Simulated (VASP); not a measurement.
# AlN (Cc) in VASP: notebook, part 2 of 2

VASP 6.6.1. Earlier steps stand in the parts before.

## (4) Relaxation of the atoms, LDA (engineering shear strain xz -0.2000, normal strain along z +0.0400)

INCAR

```
PREC = Accurate ; ENCUT = 520
EDIFF = 1E-6 ; ISMEAR = 0
SIGMA = 0.05 ; LREAL = F
LASPH = T ; NELM = 100
ALGO = Normal ; ISIF = 2
LWAVE = F ; LCHARG = F
GGA = CA ; IBRION = 2
NSW = 50 ; EDIFFG = -0.01
```

KPOINTS

```
regular mesh
0
Gamma
  9 9 6
```

POSCAR

```
AlN
1.0
    3.0886152983      0.0000000000     -0.3088615298
   -1.5443076491      2.6748193108      0.1544307649
   -0.4943584266      0.0000000000      5.1413276366
Al N
2 2
Direct
    0.3333333333      0.6666666667      0.0015210172
    0.6666666667      0.3333333333      0.5015210172
    0.3333333333      0.6666666667      0.3834789828
    0.6666666667      0.3333333333      0.8834789828
```

Potentials or basis: VASP PAW LDA potentials, release 64 (Al, N).

Command:

```bash
> cat potpaw_LDA.64/Al/POTCAR potpaw_LDA.64/N/POTCAR > POTCAR
> mpirun -np 1 vasp_std > vasp.out
```

OUTCAR:

```text
PREC = Accurate
   ENCUT = 520
   EDIFF = 1E-6
   ISMEAR = 0
   LREAL = F
   LASPH = T
   NELM = 100
   ISIF = 2
   GGA = CA
   IBRION = 2
   NSW = 50
   EDIFFG = -0.01

 ion  position               nearest neighbor table
   1  0.333  0.667  0.002-   4 1.79   4 1.88   3 1.97   4 1.99   2 2.88   2 2.88   2 3.14   2 3.14

   2  0.667  0.333  0.502-   3 1.79   3 1.88   4 1.97   3 1.99   1 2.88   1 2.88   1 3.14   1 3.14

   3  0.333  0.667  0.383-   2 1.79   2 1.88   1 1.97   2 1.99
   4  0.667  0.333  0.883-   1 1.79   1 1.88   2 1.97   1 1.99

  LATTYP: Found a base centered monoclinic cell.
 ALAT       =     3.1040199589
 B/A-ratio  =     1.7234549688
 C/A-ratio  =     1.6639842057
 COS(beta)  =    -0.1942843045

  Lattice vectors:

 A1 = (   1.5443076491,  -2.6748193108,  -0.1544307649)
 A2 = (   1.5443076492,   2.6748193108,  -0.1544307649)
 A3 = (  -0.4943584266,   0.0000000000,   5.1413276366)

Analysis of symmetry for initial positions (statically):
=====================================================================
 Subroutine PRICEL returns:
 Original cell was already a primitive cell.

 Routine SETGRP: Setting up the symmetry group for a
 base centered monoclinic supercell.

 Subroutine GETGRP returns: Found  2 space group operations
 (whereof  1 operations were pure point group operations)
 out of a pool of  4 trial point group operations.

The static configuration has the point symmetry C_1 .
 The point group associated with its full space group is C_1h.

Analysis of symmetry for dynamics (positions and initial velocities):
=====================================================================
 Subroutine PRICEL returns:
 Original cell was already a primitive cell.

 Routine SETGRP: Setting up the symmetry group for a
 base centered monoclinic supercell.

[... 148 lines left out ...]
--------------------------------------- Ionic step        1  -------------------------------------------

 number of electron      15.9999999 magnetization

 Free energy of the ion-electron system (eV)
  ---------------------------------------------------
  ext. energy  EPLUGINS =         0.00000000
  ---------------------------------------------------
  free energy    TOTEN  =       -32.16430899 eV

  energy without entropy =      -32.16430899  energy(sigma->0) =      -32.16430899

------------------------ aborting loop because EDIFF is reached ----------------------------------------

  FORCE on cell =-STRESS in cart. coord.  units (eV):
  Direction    XX          YY          ZZ          XY          YZ          ZX
  --------------------------------------------------------------------------------------
  -------------------------------------------------------------------------------------
  Total       -0.1469663     -0.0084430     -2.7645626     -0.0000000      0.0000000      6.1632584
  in kB       -5.5974588     -0.3215670   -105.2930177     -0.0000000      0.0000000    234.7380692
  external PRESSURE =     -37.0706811 kB  Pullay stress =       0.0000000 kB
[... 291 lines left out ...]
--------------------------------------- Ionic step        9  -------------------------------------------

 number of electron      16.0000000 magnetization

 Free energy of the ion-electron system (eV)
  ---------------------------------------------------
  ext. energy  EPLUGINS =         0.00000000
  ---------------------------------------------------
  free energy    TOTEN  =       -32.27805555 eV

  energy without entropy =      -32.27805555  energy(sigma->0) =      -32.27805555

 E-fermi :   6.4950     XC(G=0): -11.2408

 val. band max:        6.2585874474   @ k =   0.0000   0.0000   0.0000
 cond. band min:       9.6190299279   @ k =   0.0000   0.0000   0.0000
 fundamental gap:      3.3604424805
 Fermi energy:         6.4949863652

 k-point     1 :       0.0000    0.0000    0.0000
  band No.  band energies     occupation
      1      -9.1077      2.00000
      2      -6.9607      2.00000
      3      -0.2435      2.00000
      4       5.0885      2.00000
      5       5.2820      2.00000
      6       5.3850      2.00000
      7       5.7915      2.00000
      8       6.2586      2.00000
      9       9.6190      0.00000
     10      12.5128      0.00000
     11      15.2838      0.00000
     12      16.7719      0.00000
[... 331 lines left out ...]
 k-point    24 :       0.0000    0.4444    0.0000
  band No.  band energies     occupation
      1      -7.1501      2.00000
      2      -6.3210      2.00000
      3       0.6031      2.00000
      4       1.6511      2.00000
      5       2.3331      2.00000
      6       3.9439      2.00000
      7       4.1706      2.00000
      8       5.2919      2.00000
      9      11.3534      0.00000
     10      11.6813      0.00000
     11      12.7334      0.00000
     12      15.3378      0.00000

 [... further k-points ...]

------------------------ aborting loop because EDIFF is reached ----------------------------------------

  FORCE on cell =-STRESS in cart. coord.  units (eV):
  Direction    XX          YY          ZZ          XY          YZ          ZX
  --------------------------------------------------------------------------------------
  -------------------------------------------------------------------------------------
  Total       -2.3718524     -0.4588873     -2.3129102     -0.0000000      0.0000000      5.0549892
  in kB      -90.3359892    -17.4774960    -88.0910765     -0.0000000      0.0000000    192.5277702
  external PRESSURE =     -65.3015206 kB  Pullay stress =       0.0000000 kB
[... 19 lines left out ...]
  FREE ENERGIE OF THE ION-ELECTRON SYSTEM (eV)
  ---------------------------------------------------
  free  energy   TOTEN  =       -32.2780555463 eV

  energy  without entropy=      -32.2780555463  energy(sigma->0) =      -32.27805555

 reached required accuracy - stopping structural energy minimisation
```

CONTCAR:

```text
AlN
   1.00000000000000
     3.0886152983000001    0.0000000000000000   -0.3088615298000000
    -1.5443076491000001    2.6748193107999998    0.1544307649000000
    -0.4943584266000000    0.0000000000000000    5.1413276365999998
  Al              N
     2     2
Direct
     0.3445546515632295    0.6651062838093246    0.0071339860286638
     0.6794483678539137    0.3348937161906753    0.5071339860286639
     0.3264063451560434    0.6768157098292389    0.3778660139713342
     0.6495906354268133    0.3231842901707612    0.8778660139713341

  0.00000000E+00  0.00000000E+00  0.00000000E+00
  0.00000000E+00  0.00000000E+00  0.00000000E+00
  0.00000000E+00  0.00000000E+00  0.00000000E+00
  0.00000000E+00  0.00000000E+00  0.00000000E+00
```

Run time: 82 s. Hardware: 1 thread of Intel Xeon 6975P-C (Granite Rapids), shared host; peak memory 0.18 GiB.

Results:

```yaml
Free_energy: -32.2781 eV
Energy_gained_by_relaxing: 28.4 meV/atom
Ionic_steps: 9
Pressure_after_relaxing: -6.5 GPa
Largest_force_after_relaxing: 0.009 eV/Å
Band_gap_on_the_k_mesh: 3.36 eV
```

Forces on the atoms (eV/Å):
```
Al   0.000 -0.007  0.003
Al   0.000  0.007  0.003
N    0.000 -0.009 -0.003
N    0.000  0.009 -0.003
```

Step by step:
```
step  energy change (eV)  largest force (eV/Å)  pressure (GPa)
   1              0.0000                1.4187           -3.71
   2             -0.0732                0.7667           -6.97
   3             -0.1068                0.3046           -6.23
   4             -0.1125                0.0912           -6.58
   5             -0.1126                0.0624           -6.55
   6             -0.1130                0.0441           -6.52
   7             -0.1134                0.0540           -6.46
   8             -0.1137                0.0265           -6.50
   9             -0.1137                0.0093           -6.53
```

Final structure:
```
Al N
1.0
     3.08862    0.00000   -0.30886
    -1.54431    2.67482    0.15443
    -0.49436    0.00000    5.14133
Al N
2 2
Direct
  0.34455 0.66511 0.00713
  0.67945 0.33489 0.50713
  0.32641 0.67682 0.37787
  0.64959 0.32318 0.87787
```

Caveat: the cell differs from its parent crystal (engineering shear strain xz -0.2000, normal strain along z +0.0400). A k mesh can miss the band edges.

## (5) Relaxation of the atoms, LDA (engineering shear strain xz -0.1000, normal strain along z +0.0400)

INCAR

```
  PREC = Accurate
  ENCUT = 520
  EDIFF = 1E-7
  ISMEAR = 0
  SIGMA = 0.05
  LREAL = False
  LASPH = True
  NELM = 80
  ALGO = Normal
  ISIF = 2
  LWAVE = False
  LCHARG = False
  GGA = CA
  IBRION = 2
  NSW = 50
  EDIFFG = -0.01
```

KPOINTS is that of step 4.

POSCAR

```
AlN
1.0
    3.0886152983      0.0000000000     -0.1544307649
   -1.5443076491      2.6748193108      0.0772153825
   -0.2471792133      0.0000000000      5.1413276366
Al N
2 2
Direct
    0.3333333333      0.6666666667      0.0015210172
    0.6666666667      0.3333333333      0.5015210172
    0.3333333333      0.6666666667      0.3834789828
    0.6666666667      0.3333333333      0.8834789828
```

Command:

```bash
> cat potpaw_LDA.64/Al/POTCAR potpaw_LDA.64/N/POTCAR > POTCAR
> mpirun -np 1 vasp_std > vasp.out
```

Wall time 65 s (1 thread of Intel Xeon 6975P-C (Granite Rapids), shared host); peak memory 0.18 GiB.

The run converged. Its results:

```
Free energy                  : -32.6457 eV
Energy gained by relaxing    : 8.6 meV/atom
Ionic steps                  : 6
Pressure after relaxing      : -6.7 GPa
Largest force after relaxing : 0.010 eV/Å
Band gap on the k mesh       : 3.84 eV
```

Forces on the atoms (eV/Å):
```
Al   0.002 -0.009  0.000
Al   0.002  0.009  0.000
N   -0.002  0.009  0.000
N   -0.002 -0.009  0.000
```

Stress tensor (GPa, compression positive):
```
 -4.52   0.00  10.09
  0.00  -2.76   0.00
 10.09   0.00 -12.88
```

The path:
| step | energy change (eV) | largest force (eV/Å) | pressure (GPa) |
| --- | --- | --- | --- |
| 1 | 0.0000 | 0.7012 | -5.77 |
| 2 | -0.0283 | 0.2908 | -6.90 |
| 3 | -0.0329 | 0.1379 | -6.68 |
| 4 | -0.0342 | 0.0345 | -6.74 |
| 5 | -0.0342 | 0.0197 | -6.73 |
| 6 | -0.0342 | 0.0096 | -6.72 |

Final structure:
```
CELL_PARAMETERS angstrom
3.08862 0.00000 -0.15443
-1.54431 2.67482 0.07722
-0.24718 0.00000 5.14133
ATOMIC_POSITIONS crystal
Al 0.33945 0.66714 0.00528
Al 0.67231 0.33286 0.50528
N 0.32828 0.66831 0.37972
N 0.65997 0.33169 0.87972
```

Levels at points of the mesh, in eV from the valence-band top:
| k point | band 5 | band 6 | band 7 | band 8 | band 9 | band 10 | band 11 | band 12 |
| --- | --- | --- | --- | --- | --- | --- | --- | --- |
| (0.00, 0.00, 0.00) | -0.75 | -0.51 | -0.22 | 0.00 | 3.84 | 6.63 | 9.77 | 11.02 |
| (0.00, 0.00, 0.50) | -0.63 | -0.63 | -0.37 | -0.37 | 6.16 | 6.16 | 9.75 | 9.75 |

Caveat: the cell differs from its parent crystal (engineering shear strain xz -0.1000, normal strain along z +0.0400).

## (6) The runs side by side

| cell | gap on the mesh (eV) | pressure (GPa) | largest force (eV/Å) |
| --- | --- | --- | --- |
| atoms relaxed from a = 3.123, b = 3.097, c = 5.195 Å, angles 81.7, 106.7, 120.3°, 4 atoms | 2.78 | -6.1 | - |
| atoms relaxed from a = 3.092, b = 3.090, c = 5.082 Å, angles 87.2, 95.7, 120.0°, 4 atoms | 3.94 | -4.4 | 0.01 |
| atoms relaxed from a = 3.104, b = 3.092, c = 5.165 Å, angles 84.4, 101.2, 120.1°, 4 atoms | 3.36 | -6.5 | 0.01 |
| atoms relaxed from a = 3.092, b = 3.090, c = 5.147 Å, angles 87.2, 95.6, 120.0°, 4 atoms | 3.84 | -6.7 | 0.01 |

Alike in all rows: task relaxation of the atoms; level LDA; potentials or basis VASP PAW LDA potentials, release 64 (Al, N); no spin polarisation; k mesh 9 × 9 × 6; cutoff (eV) 520; smearing gaussian 0.05 eV.

Total energies depend on the potentials used, so only differences within one code and one set of settings carry meaning.
